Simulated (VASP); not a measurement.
# AlGa3N4 (Cm) in VASP: notebook

The runs below take AlGa3N4 through single point, relaxation of cell and atoms, with PBE.

All numbers are computed with VASP 6.6.1; they aren't measurements. Logs are shortened: lines on timing, memory, paths and dates and some standing lists are left out, and cuts for length are marked.

## (1) The cell of the first run

It takes space group Cm (No. 8, monoclinic). Conventional cell: a = 10.483 Å, b = 3.161 Å, c = 5.475 Å, α = 90.00°, β = 100.02°, γ = 90.00°. Within 2.6 Å of Al (site symmetry m) lie 4 N at 1.94 Å. Ga (site symmetry m) has 4 N at 1.94 Å within 2.6 Å. Ga (site symmetry m) has 4 N at 1.94 Å within 2.6 Å. Ga (site symmetry m) has 4 N at 1.94 Å within 2.6 Å. Within 2.6 Å of N (site symmetry m) lie 3 Ga at 1.94 Å and 1 Al at 1.94 Å. Within 2.6 Å of N (site symmetry m) lie 1 Al at 1.94 Å and 3 Ga at 1.94 Å. N (site symmetry m) has 2 Al at 1.94 Å and 2 Ga at 1.94 Å within 2.6 Å. Within 2.6 Å of N (site symmetry m) lie 4 Ga at 1.94 Å.

## (2) Single point, PBE

Input file INCAR:

```
SYSTEM = AlGa3N4
PREC     = Accurate       ! precision mode
ENCUT    = 600            ! plane-wave cutoff, eV
EDIFF    = 1E-6           ! SCF threshold, eV
ISMEAR   = 0              ! smearing method
SIGMA    = 0.1            ! smearing width, eV
LREAL    = .FALSE.        ! projectors in reciprocal space
LASPH    = .TRUE.         ! aspherical terms in the spheres
NELM     = 120            ! most SCF steps
ALGO     = Normal         ! electronic algorithm
ISIF     = 2              ! what is computed and relaxed
LWAVE    = .FALSE.        ! write WAVECAR
LCHARG   = .FALSE.        ! write CHGCAR
GGA      = PE             ! functional
NBANDS   = 41             ! bands
GGA_COMPAT= .FALSE.
```

Input file KPOINTS:

```
Automatic mesh
0
G
  6 6 4
  0 0 0
```

Input file POSCAR:

```
AlGa3N4
1.0
    0.0000000000     -2.2350000000     -2.2350000000
    2.2350000000      4.4700000000     -2.2350000000
    4.4700000000     -2.2350000000      2.2350000000
Al Ga N
1 3 4
Direct
    0.7500000000      0.5000000000      0.2500000000
    0.5000000000      0.0000000000      0.5000000000
    0.2500000000      0.5000000000      0.7500000000
    0.0000000000      0.0000000000      0.0000000000
    0.8125000000      0.6250000000      0.9375000000
    0.5625000000      0.1250000000      0.1875000000
    0.3125000000      0.6250000000      0.4375000000
    0.0625000000      0.1250000000      0.6875000000
```

Potentials or basis: VASP PAW PBE potentials, release 64 (Al, Ga_d, N).

The run is started by

```
cat potpaw_PBE.64/Al/POTCAR potpaw_PBE.64/Ga_d/POTCAR potpaw_PBE.64/N/POTCAR > POTCAR
mpirun -np 1 vasp_std > vasp.out
```

OUTCAR:

```text
SYSTEM = AlGa3N4
   PREC = Accurate
   ENCUT = 600
   EDIFF = 1E-6
   ISMEAR = 0
   LREAL = .FALSE.
   LASPH = .TRUE.
   NELM = 120
   ISIF = 2
   GGA = PE

 ion  position               nearest neighbor table
   1  0.750  0.500  0.250-   7 1.94   5 1.94   6 1.94   7 1.94
   2  0.500  0.000  0.500-   8 1.94   6 1.94   7 1.94   8 1.94
   3  0.250  0.500  0.750-   5 1.94   7 1.94   5 1.94   8 1.94
   4  0.000  0.000  0.000-   6 1.94   8 1.94   6 1.94   5 1.94
   5  0.812  0.625  0.938-   3 1.94   1 1.94   4 1.94   3 1.94
   6  0.562  0.125  0.188-   4 1.94   2 1.94   4 1.94   1 1.94
   7  0.312  0.625  0.438-   1 1.94   3 1.94   1 1.94   2 1.94
   8  0.062  0.125  0.688-   2 1.94   4 1.94   2 1.94   3 1.94

  LATTYP: Found a base centered monoclinic cell.
 ALAT       =    10.4830792232
 B/A-ratio  =     0.3015113446
 C/A-ratio  =     0.5222329679
 COS(beta)  =    -0.1740776560

  Lattice vectors:

 A1 = (   2.2350000000,   2.2350000000,  -4.4700000000)
 A2 = (   2.2350000000,   4.4700000000,  -2.2350000000)
 A3 = (   4.4700000000,  -2.2350000000,   2.2350000000)

Analysis of symmetry for initial positions (statically):
=====================================================================
 Subroutine PRICEL returns:
 Original cell was already a primitive cell.

 Routine SETGRP: Setting up the symmetry group for a
 base centered monoclinic supercell.

 Subroutine GETGRP returns: Found  2 space group operations
 (whereof  2 operations were pure point group operations)
 out of a pool of  4 trial point group operations.

The static configuration has the point symmetry C_1h.

Analysis of symmetry for dynamics (positions and initial velocities):
=====================================================================
 Subroutine PRICEL returns:
 Original cell was already a primitive cell.

 Routine SETGRP: Setting up the symmetry group for a
 base centered monoclinic supercell.

 Subroutine GETGRP returns: Found  2 space group operations
 (whereof  2 operations were pure point group operations)
 out of a pool of  4 trial point group operations.

The dynamic configuration has the point symmetry C_1h.

 Subroutine INISYM returns: Found  2 space group operations
 (whereof  2 operations are pure point group operations),
 and found     1 'primitive' translations

----------------------------------------------------------------------------------------

                                     Primitive cell

  volume of cell :      89.3146

  direct lattice vectors                    reciprocal lattice vectors
     0.000000000 -2.235000000 -2.235000000     0.055928412 -0.167785235 -0.279642058
     2.235000000  4.470000000 -2.235000000     0.111856823  0.111856823 -0.111856823
     4.470000000 -2.235000000  2.235000000     0.167785235 -0.055928412  0.055928412

  length of vectors
     3.160767312  5.474609575  5.474609575     0.330876945  0.193741701  0.185493557

  position of ions in fractional coordinates (direct lattice)
     0.750000000  0.500000000  0.250000000
     0.500000000  0.000000000  0.500000000
     0.250000000  0.500000000  0.750000000
     0.000000000  0.000000000  0.000000000
     0.812500000  0.625000000  0.937500000
     0.562500000  0.125000000  0.187500000
     0.312500000  0.625000000  0.437500000
     0.062500000  0.125000000  0.687500000

  ion indices of the primitive-cell ions
   primitive index   ion index
                 1           1
                 2           2
                 3           3
                 4           4
                 5           5
                 6           6
                 7           7
                 8           8

----------------------------------------------------------------------------------------

 KPOINTS: Automatic mesh

Automatic generation of k-mesh.
 Grid dimensions read from file:
 generate k-points for:    6    6    4

 Generating k-lattice:

  Cartesian coordinates                     Fractional coordinates (reciprocal lattice)
     0.009321402 -0.027964206 -0.046607010     0.166666667 -0.000000000  0.000000000
     0.018642804  0.018642804 -0.018642804     0.000000000  0.166666667  0.000000000
     0.041946309 -0.013982103  0.013982103     0.000000000 -0.000000000  0.250000000

  Length of vectors
     0.055146158  0.032290284  0.046373389

  Shift w.r.t. Gamma in fractional coordinates (k-lattice)
     0.000000000  0.000000000  0.000000000

 Subroutine IBZKPT returns following result:
 ===========================================

 Found     47 irreducible k-points:

 Following reciprocal coordinates:
            Coordinates               Weight
  0.000000  0.000000  0.000000      1.000000
  0.166667  0.000000 -0.000000      4.000000
  0.333333  0.000000 -0.000000      4.000000
  0.500000 -0.000000 -0.000000      2.000000
  0.000000  0.166667  0.000000      2.000000
  0.166667  0.166667 -0.000000      4.000000
[... 16 lines left out ...]
  0.500000  0.166667  0.250000      4.000000
 -0.333333  0.166667  0.250000      4.000000
 [... further k-points ...]
   k-points           NKPTS =     47   k-points in BZ     NKDIM =     47   number of bands    NBANDS=     41
   number of dos      NEDOS =    301   number of ions     NIONS =      8
   total plane-waves  NPLWV =  64512
   dimension x,y,z NGX =    28 NGY =   48 NGZ =   48
   dimension x,y,z NGXF=    56 NGYF=   96 NGZF=   96
   ions per type =               1   3   4
   NGX,Y,Z   is equivalent  to a cutoff of  14.73, 14.58, 14.58 a.u.
   NGXF,Y,Z  is equivalent  to a cutoff of  29.45, 29.15, 29.15 a.u.
 SYSTEM =  AlGa3N4
   PREC   = accura    normal or accurate (medium, high low for compatibility)
   ISTART =      0    job   : 0-new  1-cont  2-samecut
   ICHARG =      2    charge: 1-file 2-atom 10-const
   ISPIN  =      1    spin polarized calculation?
   LNONCOLLINEAR =      F non collinear calculations
   LSORBIT =      F    spin-orbit coupling
   LASPH  =      T    aspherical Exc in radial PAW
   ENCUT  =  600.0 eV  44.10 Ry    6.64 a.u.   6.31 10.93 10.93*2*pi/ulx,y,z
   NELM   =    120;   NELMIN=  2; NELMDL= -5     # of ELM steps
   EDIFF  = 0.1E-05   stopping-criterion for ELM
   LREAL  =      F    real-space projection
[... 7 lines left out ...]
   TEBEG  =    0.0;   TEEND  =   0.0 temperature during run
   PSTRESS=    0.0 pullay stress
   NELECT =      62.0000    total number of electrons
   NUPDOWN=      -1.0000    fix difference up-down
   EMIN   =  10.00;   EMAX   =-10.00  energy-range for DOS
   EFERMI =   0.00;   METHOD = LEGACY
   ISMEAR =     0;   SIGMA  =   0.10  broadening in eV -4-tet -1-fermi 0-gaus
   EFERMI_NEDOS =   21; number of points for ismear=-14 and -15
   IALGO  =     38    algorithm
   IMIX   =      4    mixing-type and parameters
     AMIX     =   0.40;   BMIX     =  1.00
     AMIX_MAG =   1.60;   BMIX_MAG =  1.00
  volume/ion in A,a.u.               =      11.16        75.34
  Fermi-wavevector in a.u.,A,eV,Ry     =   1.449543  2.739240 28.588234  2.101176
  Thomas-Fermi vector in A             =   2.567258
   LORBIT       =      0    0 simple, 1 ext, 2 COOP (PROOUT), +10 PAW based schemes
   GGA     = PE    functional components
   LHFCALC =     F    Hartree Fock is set to
   AEXX    =    0.0000 exact exchange contribution
   IVDW    =     0    specifies the selected vdW correction
   LEPSILON=     F    determine dielectric tensor
   LRPA    =     F    only Hartree local field effects (RPA)
 non-spin polarized calculation
 Gauss-broadening in eV      SIGMA  =   0.10
  energy-cutoff  :      600.00
  volume of cell :       89.31
 maximum number of plane-waves:      3002
 NGX is ok and might be reduce to    28
   NGX = 13   NGY = 21   NGZ = 21

 number of electron      62.0000016 magnetization

 Free energy of the ion-electron system (eV)
  ---------------------------------------------------
  ext. energy  EPLUGINS =         0.00000000
  ---------------------------------------------------
  free energy    TOTEN  =       -51.15875255 eV

  energy without entropy =      -51.15875255  energy(sigma->0) =      -51.15875255

 E-fermi :   5.9820     XC(G=0): -11.5085

 val. band max:        5.5333434309   @ k =   0.0000   0.0000   0.0000
 cond. band min:       7.7881065517   @ k =   0.0000   0.0000   0.0000
 fundamental gap:      2.2547631208
 Fermi energy:         5.9819832044

 k-point     1 :       0.0000    0.0000    0.0000
  band No.  band energies     occupation
      1     -10.2806      2.00000
      2      -9.3331      2.00000
      3      -9.1260      2.00000
      4      -8.9321      2.00000
      5      -7.7276      2.00000
      6      -7.7183      2.00000
[... 33 lines left out ...]
     40      15.9904      0.00000
     41      16.3021      0.00000

 k-point     2 :       0.1667    0.0000   -0.0000
  band No.  band energies     occupation
      1     -10.0513      2.00000
      2      -9.2956      2.00000
      3      -9.0980      2.00000
      4      -8.8939      2.00000
      5      -7.6926      2.00000
      6      -7.6806      2.00000
[... 33 lines left out ...]
     40      15.5037      0.00000
     41      15.7040      0.00000

 k-point     3 :       0.3333    0.0000   -0.0000
  band No.  band energies     occupation
      1      -9.5725      2.00000
      2      -9.2262      2.00000
      3      -9.0585      2.00000
      4      -8.8182      2.00000
      5      -7.6491      2.00000
      6      -7.6335      2.00000
[... 33 lines left out ...]
     40      15.5199      0.00000
     41      15.8291      0.00000

 k-point     4 :       0.5000   -0.0000   -0.0000
  band No.  band energies     occupation
      1      -9.3550      2.00000
      2      -9.1815      2.00000
      3      -9.0533      2.00000
      4      -8.7682      2.00000
      5      -7.6319      2.00000
      6      -7.6291      2.00000
[... 825 lines left out ...]
     40      15.3312      0.00000
     41      15.9371      0.00000

 k-point    23 :       0.5000    0.1667    0.2500
  band No.  band energies     occupation
      1      -9.3575      2.00000
      2      -9.1894      2.00000
      3      -9.0494      2.00000
      4      -8.7567      2.00000
      5      -7.6433      2.00000
      6      -7.6279      2.00000
[... 33 lines left out ...]
     40      15.6399      0.00000
     41      16.1159      0.00000

 k-point    24 :      -0.3333    0.1667    0.2500
  band No.  band energies     occupation
      1      -9.5475      2.00000
      2      -9.2574      2.00000
      3      -9.0477      2.00000
      4      -8.8141      2.00000
      5      -7.6577      2.00000
      6      -7.6302      2.00000
[... 33 lines left out ...]
     40      15.9148      0.00000
     41      16.3660      0.00000

 [... further k-points ...]
[... 5 lines left out ...]
  --------------------------------------------------------------------------------------
  -------------------------------------------------------------------------------------
  Total        2.9111266      2.9683932      2.9683932     -0.0006900      0.0278771      0.0006900
  in kB       52.2214710     53.2487538     53.2487538     -0.0123775      0.5000753      0.0123782
  external PRESSURE =      52.9063262 kB  Pullay stress =       0.0000000 kB

 VOLUME and BASIS-vectors are now :
 -----------------------------------------------------------------------------
  energy-cutoff  :      600.00
  volume of cell :       89.31
      direct lattice vectors                 reciprocal lattice vectors
     0.000000000 -2.235000000 -2.235000000     0.055928412 -0.167785235 -0.279642058
     2.235000000  4.470000000 -2.235000000     0.111856823  0.111856823 -0.111856823
     4.470000000 -2.235000000  2.235000000     0.167785235 -0.055928412  0.055928412

 POSITION                                       TOTAL-FORCE (eV/Angst)
 -----------------------------------------------------------------------------------
      2.23500     -0.00000     -2.23500         0.036628      0.006049     -0.006049
      2.23500     -2.23500      0.00000        -0.015989     -0.013526      0.013526
      4.47000      0.00000      0.00000         0.003186      0.013153     -0.013153
      0.00000      0.00000      0.00000        -0.005559     -0.006434      0.006434
      5.58750     -1.11750     -1.11750         0.608467     -0.602560      0.602560
      1.11750     -1.11750     -1.11750         0.600992      0.610729     -0.610729
      3.35250      1.11750     -1.11750        -1.232562     -0.005677      0.005677
      3.35250     -1.11750      1.11750         0.004837     -0.001734      0.001734
 -----------------------------------------------------------------------------------
    total drift:                                0.000592      0.000178     -0.000156

  FREE ENERGIE OF THE ION-ELECTRON SYSTEM (eV)
  ---------------------------------------------------
  free  energy   TOTEN  =       -51.1587525486 eV

  energy  without entropy=      -51.1587525486  energy(sigma->0) =      -51.15875255
```

It took 3.3 min on 1 thread of Oxide Virtual Turin-like, shared host; peak memory 0.32 GiB.

Results:

```yaml
Free_energy: -51.1588 eV
Pressure: 5.3 GPa
Largest_force: 1.233 eV/Å
Band_gap_on_the_k_mesh: 2.25 eV
```

Forces on the atoms (eV/Å):
```
Al   0.037  0.006 -0.006
Ga  -0.016 -0.014  0.014
Ga   0.003  0.013 -0.013
Ga  -0.006 -0.006  0.006
N    0.608 -0.603  0.603
N    0.601  0.611 -0.611
N   -1.233 -0.006  0.006
N    0.005 -0.002  0.002
```

Caveat: the cell stands under pressure; forces of over 1 eV/Å act on the atoms, so gaps and moduli don't describe the material at rest.

[end of part 1 of 2]
